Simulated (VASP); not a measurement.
Input of a VASP 6.6.1 run:

The input INCAR:

```
  PREC = Accurate
  ENCUT = 600
  EDIFF = 1E-6
  ISMEAR = 0
  SIGMA = 0.1
  LREAL = False
  LASPH = True
  NELM = 200
  ALGO = Normal
  ISIF = 2
  LWAVE = False
  LCHARG = False
  GGA = PE
  NBANDS = 28
  GGA_COMPAT = False
  LMAXMIX = 6
```

The input KPOINTS:

```
Automatic mesh
0
Gamma
  6 6 6
```

POSCAR

```
TbGa2O
1.0
    1.6065469401      0.9275403083      7.8406567192
   -1.6065469401      0.9275403083      7.8406567192
    0.0000000000     -1.8550806167      7.8406567192
Tb Ga O
1 2 1
Direct
    0.5000000000      0.5000000000      0.5000000000
    0.2733514487      0.2733514487      0.2733514487
    0.7266485513      0.7266485513      0.7266485513
    0.0000000000      0.0000000000      0.0000000000
```

Potentials or basis: VASP PAW PBE potentials, release 64 (Tb_3, Ga_d, O), 4f in core.

Launch:

```console
$ cat potpaw_PBE.64/Tb_3/POTCAR potpaw_PBE.64/Ga_d/POTCAR potpaw_PBE.64/O/POTCAR > POTCAR
$ mpirun -np 1 vasp_std > vasp.out
```

(1) Estimate the pressure.

(2) Estimate the band gap on the k mesh.

## Answers

(1) 0.3 GPa.

(2) zero (an odd number of electrons rules out a gap without spin polarisation).

Caveat: the k points lie up to 0.38 Å⁻¹ apart, too coarse for converged energies and pressures of a metal; spin-orbit coupling is left out, which moves the levels of the heavy elements; the 4f electrons are frozen in the core, so they carry no moment and show no levels; an odd number of electrons without spin polarisation forces a metal; a magnetic or distorted state may lie lower; the run has no spin polarisation.

Run time: the PBE single point behind this (4 atoms in its input) needed 3.4 min of wall time on one MPI rank of Intel Xeon Platinum 8488C (Sapphire Rapids). The host was shared with other jobs, which can slow a run.
